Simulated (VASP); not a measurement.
## ZnPdF6: single point with LDA+U

ZnPdF6:

```xyz
8
Lattice="2.4750 1.4289 4.5633 -2.4750 1.4289 4.5633 0.0000 -2.8579 4.5633" Properties=species:S:1:pos:R:3 pbc="T T T"
Zn    0.0000    0.0000    6.8450
Pd    0.0000    0.0000    0.0000
F    -0.9405   -1.3518    8.0999
F     1.6409   -0.1386    8.0999
F    -0.7004    1.4904    8.0999
F     0.9405    1.3518    5.5901
F    -1.6409    0.1386    5.5901
F     0.7004   -1.4904    5.5901
```

```json
{"Program": "VASP 6.6.1", "Task": "single point", "Functional": "LDA", "Potentials or basis": "VASP PAW LDA potentials, release 64 (Zn, Pd, F)", "Cutoff": "520 eV", "k mesh": "5 × 5 × 5", "Occupations": "gaussian, width 0.05 eV", "Spin": "collinear spin", "Starting moments": "[0.0, 4.0, 0.0, 0.0, 0.0, 0.0, 0.0, 0.0] μB", "Hubbard terms": "Pd d U = 6.0 eV, J = 0.9 eV"}
```

| Item | Value |
| --- | --- |
| Pressure | -2.8 GPa |
| Largest force | 1.047 eV/Å |
| Band gap on the k mesh | 2.72 eV |
| Net moment | 0.00 μB per cell |
| Valence electrons inside the program's atomic spheres | Zn 10.53; Pd 10.28; F 6.04 |

Forces in eV/Å, atoms in the order of the input:
```
Zn   0.000  0.000  0.000
Pd   0.000  0.000  0.000
F    0.574  0.297 -0.823
F   -0.544  0.349 -0.823
F   -0.030 -0.646 -0.823
F   -0.574 -0.297  0.823
F    0.544 -0.349  0.823
F    0.030  0.646  0.823
```

Stress tensor (GPa, compression positive):
```
-2.63  0.00  0.00
 0.00 -2.63  0.00
 0.00  0.00 -3.02
```

Levels at points of the mesh, in eV from the valence-band top:
Spin up:
| k point | band 29 | band 30 | band 31 | band 32 | band 33 | band 34 | band 35 | band 36 |
| --- | --- | --- | --- | --- | --- | --- | --- | --- |
| (0.00, 0.00, 0.00) | -1.00 | -0.83 | -0.20 | -0.20 | 3.47 | 3.47 | 5.54 | 11.63 |
Spin down:
| k point | band 29 | band 30 | band 31 | band 32 | band 33 | band 34 | band 35 | band 36 |
| --- | --- | --- | --- | --- | --- | --- | --- | --- |
| (0.00, 0.00, 0.00) | -1.00 | -0.83 | -0.20 | -0.20 | 3.46 | 3.46 | 5.54 | 11.63 |

Eigenvalues of the final occupation matrices:
| site | spin | trace | eigenvalues |
| --- | --- | --- | --- |
| site 2 d | 1 | 4.38 | 0.63 0.63 1.04 1.04 1.04 |
| site 2 d | 2 | 4.38 | 0.63 0.63 1.04 1.04 1.04 |

Run time: 2.8 min on 1 thread of AMD EPYC 9R45 96-Core Processor (Zen 5) (shared host), peak memory 0.28 GiB.

Caveat: forces of over 1 eV/Å act on the atoms, so gaps and moduli don't describe the material at rest. A k mesh can miss the band edges.
